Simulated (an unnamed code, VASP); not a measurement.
**Two plane-wave programs on MoIr4**

```
CELL_PARAMETERS angstrom
-2.84445 2.84445 2.84445
2.84445 -2.84445 2.84445
2.84445 2.84445 -2.84445
ATOMIC_POSITIONS crystal
Mo 0.00000 0.00000 0.00000
Ir 0.00000 0.00000 0.50000
Ir 0.00000 0.50000 0.00000
Ir 0.50000 0.00000 0.00000
Ir 0.50000 0.50000 0.50000
```

Change from the starting cell: species swapped into the CrGa4 type (Im-3m, No. 229).

Alike in both runs: functional PBE; k mesh 4 × 4 × 4; occupations gaussian, width 0.1 eV; no spin polarisation.

The unnamed code relaxed the structure, and its values are those at the end. VASP's run is a single point on that final structure, the one shown.

```csv
,VASP,unnamed code
version,VASP 6.6.1,unnamed code
potentials or method,"VASP PAW PBE potentials, release 64 (Mo_sv, Ir)","scalar-relativistic, plane waves, PAW"
plane-wave cutoff (eV),520,420
valence electrons in the cell,50,82
```

```tsv
	VASP	unnamed code	unnamed code less VASP
gap on the k mesh at the Fermi level (eV)	none	none	-
pressure (GPa)	0.9	0.4	-0.54
```

A gap of «none» marks a metal or a gap that the smearing closes. VASP's potentials hold 50 valence electrons a cell and the unnamed code's 82, so a difference there can come from the potentials and not from the codes.

The k mesh is coarse, so the values compare programs but aren't converged. Spin-orbit coupling is off throughout.

Run times:

|  | unnamed code | VASP |
| --- | --- | --- |
| wall time | 17 s | not given |
| run on | 1 thread | 1 core |
| processor | Intel Xeon at 2.5 GHz (Skylake/Cascade Lake) | Intel Xeon 8259CL |
| launch command | `dft run input.yaml --threads 1 --pin off --max-ram 2560MiB --backend cpu --events-out ev --progress --plain --runs-dir out` | `mpirun -np 1 vasp_std > vasp.out` |

Each time is that of a single run on a host shared with other jobs, which can slow it. The unnamed code's time covers its whole relaxation, of 5 steps. The unnamed code was a development build.
